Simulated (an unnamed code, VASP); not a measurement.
Two plane-wave programs on BeRhS3

```
Be Rh S
1.0
     5.14673    0.00000    0.00000
    -2.57336    4.45720    0.00000
     0.00000    0.00000    4.25362
Be Rh S
1 1 3
Direct
  0.00000 0.00000 0.50000
  0.00000 0.00000 0.00000
  0.50000 0.00000 0.00000
  0.00000 0.50000 0.00000
  0.50000 0.50000 0.00000
```

Alike in both runs: functional PBE; k mesh 6 × 6 × 4; occupations gaussian, width 0.1 eV; collinear spin.

The unnamed code relaxed the structure, and its values are those at the end. VASP's run is a single point on that final structure, the one shown.

|  | VASP | unnamed code |
| --- | --- | --- |
| version | VASP 6.6.1 | unnamed code |
| potentials or method | VASP PAW PBE potentials, release 64 (Be, Rh_pv, S) | scalar-relativistic, plane waves, PAW |
| plane-wave cutoff (eV) | 520 | 420 |
| valence electrons in the cell | 35 | 37 |

|  | VASP | unnamed code | unnamed code less VASP |
| --- | --- | --- | --- |
| gap on the k mesh at the Fermi level (eV) | none | none | - |
| pressure (GPa) | -0.1 | 0.0 | +0.07 |
| net moment per atom (μB) | 0.00 | 0.00 | 0.000 |

A gap of «none» marks a metal or a gap that the smearing closes. The functional is the same, so the differences come from potentials, cutoffs and numerics. VASP's potentials hold 35 valence electrons a cell and the unnamed code's 37, so a difference there can come from the potentials and not from the codes. The unnamed code's warnings: seeded moment not kept.

The k mesh is coarse, so the values compare programs but aren't converged.

Cost of the runs:

- unnamed code: 29 s of wall time on 1 thread of an Arm Neoverse V2, started by `dft run input.yaml --threads 1 --pin off --max-ram 2560MiB --backend cpu --events-out ev --progress --plain --runs-dir out`.

Each run was timed once on a host shared with other jobs, which can slow it. The unnamed code's time covers its whole relaxation, of 5 steps. The unnamed code was a development build. These times show the scale of the cost.
